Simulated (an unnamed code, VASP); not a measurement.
ScGa2AsP2: VASP beside the unnamed code

```
CELL_PARAMETERS angstrom
5.07373 0.00000 0.00000
0.00000 5.07373 0.00000
0.00000 0.00000 5.04990
ATOMIC_POSITIONS crystal
Sc 0.00000 0.00000 0.00000
Ga 0.00000 0.00000 0.50000
Ga 0.50000 0.50000 0.00000
P 0.00000 0.50000 0.50000
P 0.50000 0.00000 0.50000
As 0.50000 0.50000 0.50000
```

Alike in both runs: task relaxation of cell and atoms; functional PBE; k mesh 4 × 4 × 4; occupations gaussian, width 0.1 eV; no spin polarisation.

|  | VASP | unnamed code |
| --- | --- | --- |
| version | VASP 6.6.1 | unnamed code |
| potentials or method | VASP PAW PBE potentials, release 64 (Sc_sv, Ga_d, P, As) | scalar-relativistic, plane waves, PAW |
| plane-wave cutoff (eV) | 600 | 420 |
| valence electrons in the cell | 52 | 62 |

|  | VASP | unnamed code | unnamed code less VASP |
| --- | --- | --- | --- |
| gap on the k mesh at the Fermi level, each at its own relaxed structure (eV) | none | none | - |
| relaxed volume (Å³/atom) | 21.82 | 21.71 | -0.111 |
| relaxed length of the cell vector where the two differ most in proportion (Å) | 5.239 | 5.230 | -0.0095 |

A gap of «none» marks a metal or a gap that the smearing closes. VASP's potentials hold 52 valence electrons a cell and the unnamed code's 62, so a difference there can come from the potentials and not from the codes.

Run times:

|  | VASP | unnamed code |
| --- | --- | --- |
| wall time | not given | 46 s |
| run on | 1 core | 1 thread |
| processor | Intel Xeon 6975P-C (Granite Rapids) | Intel Xeon at 2.5 GHz (Skylake/Cascade Lake) |
| launch command | `mpirun -np 1 vasp_std > vasp.out` | `dft run input.yaml --threads 1 --pin off --max-ram 2560MiB --backend cpu --events-out ev --progress --plain --runs-dir out` |

Each time is that of a single run on a shared host, so it is rough. The unnamed code's time covers its whole relaxation, of 4 steps. The unnamed code was a development build. These times show the scale of the cost.
